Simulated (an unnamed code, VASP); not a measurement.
**One calculation of Ti4BeP, two programs**

```
Ti Be P
1.0
     3.53965    0.00000    0.00000
     0.00000    3.53965    0.00000
     0.00000    0.00000    6.10108
Ti Be P
4 1 1
Direct
  0.50000 0.00000 0.00000
  0.00000 0.50000 0.00000
  0.00000 0.00000 0.27700
  0.00000 0.00000 0.72300
  0.50000 0.50000 0.50000
  0.00000 0.00000 0.00000
```

Alike in both runs: task relaxation of cell and atoms; functional PBE; k mesh 6 × 6 × 4; occupations gaussian, width 0.1 eV; no spin polarisation.

|  | VASP | unnamed code |
| --- | --- | --- |
| version | VASP 6.6.1 | unnamed code |
| potentials or method | VASP PAW PBE potentials, release 64 (Ti_sv, Be, P), cutoff 600 eV | scalar-relativistic, plane waves, PAW |
| valence electrons in the cell | 55 | 55 |

The unnamed code gave:

```
gap on the k mesh at the Fermi level, each at its own relaxed structure (eV) : none
relaxed volume (Å³/atom)                                                     : 21.72
relaxed cell length with the largest relative difference (Å)                 : 6.676
```

Which values does VASP return?

gap on the k mesh at the Fermi level, each at its own relaxed structure (eV): none; relaxed volume (Å³/atom): 21.69; relaxed cell length with the largest relative difference (Å): 6.700.

A gap of «none» marks a metal or a gap that the smearing closes.

Noted on VASP's run: the volume moved by over 15 %.

Time and hardware:

- unnamed code: 98 s of wall time on 1 thread of an Arm Neoverse V2, started by `dft run input.yaml --threads 1 --pin off --max-ram 2560MiB --backend cpu --events-out ev --progress --plain --runs-dir out`.

Each time is that of a single run on a shared host, so it is rough. The unnamed code's time covers its whole relaxation, of 13 steps. The unnamed code was a development build.
